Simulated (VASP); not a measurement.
# Pt (Fm-3m) in VASP: notebook

The runs below take Pt through single point, relaxation of cell and atoms, with r2SCAN, PBEsol.

Everything below comes from runs of VASP 6.6.1. Logs are shortened: lines on timing, memory, paths and dates and some standing lists are left out, and cuts for length are marked.

### Step 1. The cell of the first run

It takes space group Fm-3m (No. 225, cubic). The conventional cell has a = 3.918 Å, b = 3.918 Å, c = 3.918 Å, α = 90.00°, β = 90.00°, γ = 90.00°. Within 3.7 Å of Pt (site symmetry m-3m) lie 12 Pt at 2.77 Å.

### Step 2. Single point, r2SCAN

POSCAR

```
Pt
1.0
    0.0000000000      1.9590400304      1.9590400304
    1.9590400304      0.0000000000      1.9590400304
    1.9590400304      1.9590400304      0.0000000000
Pt
1
Direct
    0.0000000000      0.0000000000      0.0000000000
```

INCAR.step1

```
SYSTEM = Pt
ALGO = Normal
EDIFF = 1E-4
ENCUT = 520
GGA = PE
ISMEAR = 0
LASPH = .True.
LCHARG = .False.
LREAL = .False.
LWAVE = .True.
NBANDS = 11
NELM = 100
PREC = Accurate
SIGMA = 0.1
```

INCAR.step2

```
SYSTEM = Pt
ALGO = Normal
EDIFF = 1E-7
ENCUT = 520
ISIF = 2
ISMEAR = 0
ISTART = 1
LASPH = .True.
LCHARG = .True.
LELF = .True.
LMIXTAU = .True.
LREAL = .False.
LVHAR = .True.
LWAVE = .False.
METAGGA = R2SCAN
NBANDS = 11
NELM = 100
PREC = Accurate
SIGMA = 0.1
```

KPOINTS

```
k-points
0
Gamma
  18 18 18
  0 0 0
```

Potentials or basis: VASP PAW PBE potentials, release 64 (Pt).

Launch:

```console
> cat potpaw_PBE.64/Pt/POTCAR > POTCAR
> cp INCAR.step1 INCAR
> mpirun -np 1 vasp_std > vasp.out
> cp INCAR.step2 INCAR
> mpirun -np 1 vasp_std > vasp.out
```

OUTCAR:

```text
SYSTEM = Pt
   EDIFF = 1E-7
   ENCUT = 520
   ISIF = 2
   ISMEAR = 0
   ISTART = 1
   LASPH = .True.
   LREAL = .False.
   METAGGA = R2SCAN
   NELM = 100
   PREC = Accurate

 ion  position               nearest neighbor table
   1  0.000  0.000  0.000-

  LATTYP: Found a face centered cubic cell.
 ALAT       =     3.9180800608

  Lattice vectors:

 A1 = (   0.0000000000,   1.9590400304,   1.9590400304)
 A2 = (   1.9590400304,   0.0000000000,   1.9590400304)
 A3 = (   1.9590400304,   1.9590400304,   0.0000000000)

Analysis of symmetry for initial positions (statically):
=====================================================================
 Subroutine PRICEL returns:
 Original cell was already a primitive cell.

 Routine SETGRP: Setting up the symmetry group for a
 face centered cubic supercell.

 Subroutine GETGRP returns: Found 48 space group operations
 (whereof 48 operations were pure point group operations)
 out of a pool of 48 trial point group operations.

The static configuration has the point symmetry O_h .

Analysis of symmetry for dynamics (positions and initial velocities):
=====================================================================
 Subroutine PRICEL returns:
 Original cell was already a primitive cell.

 Routine SETGRP: Setting up the symmetry group for a
 face centered cubic supercell.

 Subroutine GETGRP returns: Found 48 space group operations
 (whereof 48 operations were pure point group operations)
 out of a pool of 48 trial point group operations.

The dynamic configuration has the point symmetry O_h .

 Subroutine INISYM returns: Found 48 space group operations
 (whereof 48 operations are pure point group operations),
 and found     1 'primitive' translations

----------------------------------------------------------------------------------------

                                     Primitive cell

  volume of cell :      15.0370

  direct lattice vectors                    reciprocal lattice vectors
     0.000000000  1.959040030  1.959040030    -0.255227046  0.255227046  0.255227046
     1.959040030  0.000000000  1.959040030     0.255227046 -0.255227046  0.255227046
     1.959040030  1.959040030  0.000000000     0.255227046  0.255227046 -0.255227046

  length of vectors
     2.770500980  2.770500980  2.770500980     0.442066211  0.442066211  0.442066211

  position of ions in fractional coordinates (direct lattice)
     0.000000000  0.000000000  0.000000000

  ion indices of the primitive-cell ions
   primitive index   ion index
                 1           1

----------------------------------------------------------------------------------------

 KPOINTS: k-points

Automatic generation of k-mesh.
 Grid dimensions read from file:
 generate k-points for:   18   18   18

 Generating k-lattice:

  Cartesian coordinates                     Fractional coordinates (reciprocal lattice)
    -0.014179280  0.014179280  0.014179280     0.055555556  0.000000000  0.000000000
     0.014179280 -0.014179280  0.014179280     0.000000000  0.055555556  0.000000000
     0.014179280  0.014179280 -0.014179280     0.000000000  0.000000000  0.055555556

  Length of vectors
     0.024559234  0.024559234  0.024559234

  Shift w.r.t. Gamma in fractional coordinates (k-lattice)
     0.000000000  0.000000000  0.000000000

 Subroutine IBZKPT returns following result:
 ===========================================

 Found    195 irreducible k-points:

 Following reciprocal coordinates:
            Coordinates               Weight
  0.000000  0.000000  0.000000      1.000000
  0.055556  0.000000  0.000000      8.000000
  0.111111  0.000000  0.000000      8.000000
  0.166667  0.000000  0.000000      8.000000
  0.222222  0.000000  0.000000      8.000000
  0.277778  0.000000  0.000000      8.000000
[... 16 lines left out ...]
 -0.277778  0.055556  0.000000     24.000000
 -0.222222  0.055556  0.000000     24.000000
 [... further k-points ...]
   k-points           NKPTS =    195   k-points in BZ     NKDIM =    195   number of bands    NBANDS=     11
   number of dos      NEDOS =    301   number of ions     NIONS =      1
   total plane-waves  NPLWV =  13824
   dimension x,y,z NGX =    24 NGY =   24 NGZ =   24
   dimension x,y,z NGXF=    48 NGYF=   48 NGZF=   48
   ions per type =               1
   NGX,Y,Z   is equivalent  to a cutoff of  14.40, 14.40, 14.40 a.u.
   NGXF,Y,Z  is equivalent  to a cutoff of  28.80, 28.80, 28.80 a.u.
 SYSTEM =  Pt
   PREC   = accura    normal or accurate (medium, high low for compatibility)
   ISTART =      1    job   : 0-new  1-cont  2-samecut
   ICHARG =      0    charge: 1-file 2-atom 10-const
   ISPIN  =      1    spin polarized calculation?
   LNONCOLLINEAR =      F non collinear calculations
   LSORBIT =      F    spin-orbit coupling
   LASPH  =      T    aspherical Exc in radial PAW
   ENCUT  =  520.0 eV  38.22 Ry    6.18 a.u.   5.15  5.15  5.15*2*pi/ulx,y,z
   NELM   =    100;   NELMIN=  2; NELMDL=  0     # of ELM steps
   EDIFF  = 0.1E-06   stopping-criterion for ELM
   LREAL  =      F    real-space projection
   EDIFFG = 0.1E-05   stopping-criterion for IOM
   NSW    =      0    number of steps for IOM
   IBRION =     -1    ionic relax: 0-MD 1-quasi-New 2-CG
   NFREE  =      0    steps in history (QN), initial steepest desc. (CG)
   ISIF   =      2    stress and relaxation
   ISYM   =      2    0-nonsym 1-usesym 2-fastsym
   POTIM  = 0.5000    time-step for ionic-motion
   TEBEG  =    0.0;   TEEND  =   0.0 temperature during run
   PSTRESS=    0.0 pullay stress
   NELECT =      10.0000    total number of electrons
   NUPDOWN=      -1.0000    fix difference up-down
   EMIN   =  10.00;   EMAX   =-10.00  energy-range for DOS
   EFERMI =   0.00;   METHOD = LEGACY
   ISMEAR =     0;   SIGMA  =   0.10  broadening in eV -4-tet -1-fermi 0-gaus
   EFERMI_NEDOS =   21; number of points for ismear=-14 and -15
   IALGO  =     38    algorithm
   IMIX   =      4    mixing-type and parameters
     AMIX     =   0.40;   BMIX     =  1.00
     AMIX_MAG =   1.60;   BMIX_MAG =  1.00
  volume/ion in A,a.u.               =      15.04       101.47
  Fermi-wavevector in a.u.,A,eV,Ry     =   1.428965  2.700352 27.782285  2.041940
  Thomas-Fermi vector in A             =   2.548970
   LORBIT       =      0    0 simple, 1 ext, 2 COOP (PROOUT), +10 PAW based schemes
   METAGGA = R2SCAN    functional components
   LHFCALC =     F    Hartree Fock is set to
   AEXX    =    0.0000 exact exchange contribution
   IVDW    =     0    specifies the selected vdW correction
   LEPSILON=     F    determine dielectric tensor
   LRPA    =     F    only Hartree local field effects (RPA)
 non-spin polarized calculation
 Gauss-broadening in eV      SIGMA  =   0.10
  energy-cutoff  :      520.00
  volume of cell :       15.04
 maximum number of plane-waves:       419
 NGX is ok and might be reduce to    24
   NGX = 11   NGY = 11   NGZ = 11

 number of electron      10.0000000 magnetization

 Free energy of the ion-electron system (eV)
  ---------------------------------------------------
  ext. energy  EPLUGINS =         0.00000000
  ---------------------------------------------------
  free energy    TOTEN  =       -51.49664234 eV

  energy without entropy =      -51.48655744  energy(sigma->0) =      -51.49159989

 E-fermi :  11.0744     XC(G=0): -14.6568

 val. band max:       11.0739888574   @ k =   0.4444   0.1111   0.0000
 cond. band min:      11.0745744765   @ k =  -0.2778   0.3889   0.1667
 fundamental gap:      0.0005856190
 Fermi energy:        11.0744176502

 k-point     1 :       0.0000    0.0000    0.0000
  band No.  band energies     occupation
      1       0.5402      2.00000
      2       7.1358      2.00000
      3       7.1358      2.00000
      4       7.1358      2.00000
      5       9.3127      2.00000
      6       9.3127      2.00000
      7      26.5448      0.00000
      8      31.7343      0.00000
      9      31.7343      0.00000
     10      31.7343      0.00000
     11      37.6208      0.00000

 k-point     2 :       0.0556    0.0000    0.0000
  band No.  band energies     occupation
      1       0.6704      2.00000
      2       7.0775      2.00000
      3       7.1880      2.00000
      4       7.1880      2.00000
      5       9.2838      2.00000
      6       9.2838      2.00000
      7      26.7461      0.00000
      8      31.0639      0.00000
      9      31.9318      0.00000
     10      31.9318      0.00000
     11      38.3546      0.00000

 k-point     3 :       0.1111    0.0000    0.0000
  band No.  band energies     occupation
      1       1.0488      2.00000
      2       6.9283      2.00000
      3       7.3238      2.00000
      4       7.3238      2.00000
      5       9.2230      2.00000
      6       9.2230      2.00000
      7      27.2929      0.00000
      8      29.6276      0.00000
      9      32.5058      0.00000
     10      32.5058      0.00000
     11      39.0210      0.00000

 k-point     4 :       0.1667    0.0000    0.0000
  band No.  band energies     occupation
      1       1.6325      2.00000
      2       6.7643      2.00000
      3       7.4738      2.00000
      4       7.4738      2.00000
      5       9.2120      2.00000
      6       9.2120      2.00000
      7      27.8675      0.00000
      8      28.0763      0.00000
      9      33.3958      0.00000
     10      33.3958      0.00000
     11      37.3077      0.00000

 k-point     5 :       0.2222    0.0000    0.0000
  band No.  band energies     occupation
      1       2.3250      2.00000
      2       6.7175      2.00000
      3       7.5315      2.00000
      4       7.5315      2.00000
      5       9.3665      2.00000
      6       9.3665      2.00000
      7      26.1391      0.00000
      8      28.4095      0.00000
      9      34.4442      0.00000
     10      34.4442      0.00000
     11      35.9984      0.00000
[... 211 lines left out ...]
 k-point    21 :      -0.3889    0.0556    0.0000
  band No.  band energies     occupation
      1       3.5697      2.00000
      2       7.0724      2.00000
      3       7.1968      2.00000
      4       8.9372      2.00000
      5      10.5742      2.00000
      6      11.4095      0.00000
      7      19.2127      0.00000
      8      26.7485      0.00000
      9      30.9431      0.00000
     10      32.2904      0.00000
     11      38.8585      0.00000

 k-point    22 :      -0.3333    0.0556    0.0000
  band No.  band energies     occupation
      1       3.4971      2.00000
      2       7.2117      2.00000
      3       7.3249      2.00000
      4       7.8792      2.00000
      5      10.0752      2.00000
      6      10.8566      1.99794
      7      21.3173      0.00000
      8      27.3111      0.00000
      9      31.7131      0.00000
     10      33.7789      0.00000
     11      37.1341      0.00000

 k-point    23 :      -0.2778    0.0556    0.0000
  band No.  band energies     occupation
      1       3.2192      2.00000
      2       7.0043      2.00000
      3       7.4147      2.00000
      4       7.4814      2.00000
      5       9.5545      2.00000
      6      10.3181      2.00000
      7      23.5131      0.00000
      8      28.0205      0.00000
      9      32.6655      0.00000
     10      35.4913      0.00000
     11      35.6535      0.00000

 k-point    24 :      -0.2222    0.0556    0.0000
  band No.  band energies     occupation
      1       2.6620      2.00000
      2       6.6415      2.00000
      3       7.5310      2.00000
      4       7.5991      2.00000
      5       9.1364      2.00000
      6       9.8465      2.00000
      7      25.5754      0.00000
      8      28.5178      0.00000
      9      33.1928      0.00000
     10      34.7609      0.00000
     11      35.9872      0.00000

 [... further k-points ...]

------------------------ aborting loop because EDIFF is reached ----------------------------------------

  FORCE on cell =-STRESS in cart. coord.  units (eV):
  Direction    XX          YY          ZZ          XY          YZ          ZX
  --------------------------------------------------------------------------------------
  -------------------------------------------------------------------------------------
  Total        0.5236774      0.5236774      0.5236774      0.0000000      0.0000000     -0.0000000
  in kB       55.7974719     55.7974719     55.7974719      0.0000000      0.0000000     -0.0000000
  external PRESSURE =      55.7974719 kB  Pullay stress =       0.0000000 kB

 VOLUME and BASIS-vectors are now :
 -----------------------------------------------------------------------------
  energy-cutoff  :      520.00
  volume of cell :       15.04
      direct lattice vectors                 reciprocal lattice vectors
     0.000000000  1.959040030  1.959040030    -0.255227046  0.255227046  0.255227046
     1.959040030  0.000000000  1.959040030     0.255227046 -0.255227046  0.255227046
     1.959040030  1.959040030  0.000000000     0.255227046  0.255227046 -0.255227046

 POSITION                                       TOTAL-FORCE (eV/Angst)
 -----------------------------------------------------------------------------------
      0.00000      0.00000      0.00000         0.000000      0.000000      0.000000
 -----------------------------------------------------------------------------------
    total drift:                               -0.000000      0.000000     -0.000000

  FREE ENERGIE OF THE ION-ELECTRON SYSTEM (eV)
  ---------------------------------------------------
  free  energy   TOTEN  =       -51.4966423402 eV

  energy  without entropy=      -51.4865574399  energy(sigma->0) =      -51.49159989
```

Run time: 3.6 min. Hardware: 1 thread of Intel Xeon 8259CL, shared host; peak memory 0.17 GiB.

What came out:

- Free energy: -51.4966 eV
- Pressure: 5.6 GPa
- Band gap on the k mesh: zero (bands 5 and 6 overlap by 2.39 eV)

Levels at points of the mesh, in eV from the Fermi level:
```csv
k point,band 3,band 4,band 5,band 6,band 7,band 8
"(0.00, 0.00, 0.00)",-3.94,-3.94,-1.76,-1.76,15.47,20.66
"(0.50, 0.00, 0.00)",-4.04,-0.32,0.02,0.02,6.18,15.12
"(0.50, 0.50, 0.00)",-0.06,0.52,0.52,1.94,9.38,12.03
```

Caveat: the cell stands under pressure; the PAW data sets were made with another functional, which shifts forces and pressure a little; spin-orbit coupling is left out, which moves the levels of the heavy elements.

(Part 1 of 2 ends here.)
